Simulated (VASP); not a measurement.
Na3Al4Cl16 (a cell with a defect): single point with PBE

System: Na3Al4Cl16 (a cell with a defect).

```
Na Al Cl
1.0
     6.68317    0.00000    0.00000
     0.00000    9.98486    0.00000
     0.00000    0.00000   10.42522
Na Al Cl
3 4 16
Cartesian
  3.2009 0.4890 3.7244
  3.3286 5.5519 0.5545
  6.3407 5.4584 7.2458
  4.1726 2.2512 8.4381
  6.1172 7.1271 2.8415
  2.5767 7.5973 7.2672
  0.2842 2.3825 2.3684
  5.2943 0.6765 9.3058
  5.8462 9.1753 3.5178
  2.1542 5.8933 6.2067
  0.9054 4.3331 1.6614
  4.8895 4.2008 9.2167
  5.0245 5.7511 3.9580
  1.5483 9.2193 6.2546
  1.4664 1.0661 1.1384
  4.8474 2.4603 6.2128
  5.4128 7.2629 0.8669
  1.9343 7.4320 9.3332
  0.8975 2.3510 4.5570
  2.2876 2.6039 8.9011
  1.5401 7.0759 2.9983
  4.6498 7.8012 6.9301
  4.9875 2.2962 2.4234
```

```
Program                : VASP 6.6.1
Task                   : single point
Functional             : PBE
Potentials or basis    : VASP PAW PBE potentials, release 64 (Na_pv, Al, Cl)
Cutoff                 : 400 eV
k mesh                 : 1 × 1 × 1
Occupations            : fermi-dirac, width 0.05 eV
Spin                   : no spin polarisation
Dipole correction      : no
Charge                 : -1
Further INCAR settings : ALGO = Normal; EDIFF = 1e-06; NBANDS = 90; NELECT = 146.0
```

The largest force is 3.569 eV/Å.

Forces on the atoms (eV/Å):
```
Na  -0.106 -0.007  0.170
Na  -0.249 -0.041  0.183
Na  -0.204 -0.110 -0.177
Al   3.018 -0.151 -1.900
Al   0.435  0.914  0.319
Al  -0.123  1.471  0.294
Al   3.143  0.206  0.927
Cl  -0.250 -0.007 -0.050
Cl  -0.564  0.184  0.348
Cl  -0.748 -1.804 -0.520
Cl   0.019 -0.050 -0.353
Cl   0.799  0.598  0.101
Cl  -0.325 -0.677  0.492
Cl   0.284  0.073  0.270
Cl  -0.078 -0.423  0.638
Cl  -0.759 -0.117  1.511
Cl  -0.372 -0.145 -1.026
Cl   0.029 -0.062 -0.122
Cl   0.445 -0.207 -1.225
Cl  -3.003  0.044  0.114
Cl   0.822  0.205 -0.093
Cl   0.820  0.102  0.369
Cl  -3.033  0.005 -0.268
```

Levels at points of the mesh, in eV from the Fermi level:
```csv
k point,band 69,band 70,band 71,band 72,band 73,band 74,band 75,band 76,band 77,band 78
"(0.00, 0.00, 0.00)",-1.73,-1.67,-1.60,-1.39,-1.22,3.27,4.65,4.83,5.06,5.10
```

Run time: 2.5 min on 1 thread of Intel Xeon 8259CL, on a shared host, peak memory 0.48 GiB.

Caveat: the k points lie up to 0.94 Å⁻¹ apart, too coarse for converged energies, forces and pressures; the cell carries a net charge on a neutralising background, which shifts energy and pressure; the cell is charged against a uniform background, so pressure and absolute levels hang on convention.
